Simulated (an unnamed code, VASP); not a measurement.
**Two plane-wave programs on AgCl**

The input INCAR:

```
SYSTEM = AgCl
PREC = Accurate ; ENCUT = 630
EDIFF = 1E-6 ; ISMEAR = 1
SIGMA = 0.5 ; LREAL = .False.
LASPH = .True. ; NELM = 120
ALGO = Normal ; ISIF = 2
LWAVE = .False. ; LCHARG = .False.
GGA = PS ; NBANDS = 20
GGA_COMPAT = .False.
```

File KPOINTS:

```
regular mesh
0
Gamma
  6 6 6
  0 0 0
```

File POSCAR:

```
AgCl
1.0
    0.0000000000      2.7731725637      2.7731725637
    2.7731725637      0.0000000000      2.7731725637
    2.7731725637      2.7731725637      0.0000000000
Ag Cl
1 1
Direct
    0.0000000000      0.0000000000      0.0000000000
    0.5000000000      0.5000000000      0.5000000000
```

Input for the unnamed code:

```yaml
crystal:
  lattice:
    - [0.0, 2.7731725637, 2.7731725637]
    - [2.7731725637, 0.0, 2.7731725637]
    - [2.7731725637, 2.7731725637, 0.0]
  atoms:
    - { symbol: Ag, position: [0.0, 0.0, 0.0] }
    - { symbol: Cl, position: [0.5, 0.5, 0.5] }
kpoints:
  mp_grid: { grid: [6, 6, 6] }
hamiltonian:
  xc: pbesol
scf:
  occupations: { method: methfessel_paxton, width: 0.5 }
  n_extra_bands: 4
output:
  forces: true
  stress: true
  eigenvalues: true
```

Alike in both runs: task single point; functional PBEsol; k mesh 6 × 6 × 6; occupations methfessel-paxton of order 1, width 0.5 eV; no spin polarisation.

|  | VASP | unnamed code |
| --- | --- | --- |
| version | VASP 6.6.1 | unnamed code |
| potentials or method | VASP PAW PBE potentials, release 64 (Ag_sv_GW, Cl) | plane waves |
| plane-wave cutoff (eV) | 630 | 420 |
| valence electrons in the cell | 26 | 26 |

The unnamed code gave:

- pressure (GPa): -2.7

Which values does VASP return?

Pressure (GPa): -2.8.

VASP's potentials were made for PBE, not for PBEsol.

Run times:

|  | unnamed code | VASP |
| --- | --- | --- |
| wall time | 0.8 s | not given |
| run on | 4 threads | 1 core |
| processor | Arm Neoverse N1 | AMD EPYC 7R13 (Zen 3) |
| launch command | `dft run input.yaml --threads 4 --pin off --max-ram 3686MiB --backend cpu --events-out ev --progress --plain --runs-dir out` | `mpirun -np 1 vasp_std > vasp.out` |

Each run was timed once on a host shared with other jobs, which can slow it. A time includes anything else that the run computed. The unnamed code was a development build.
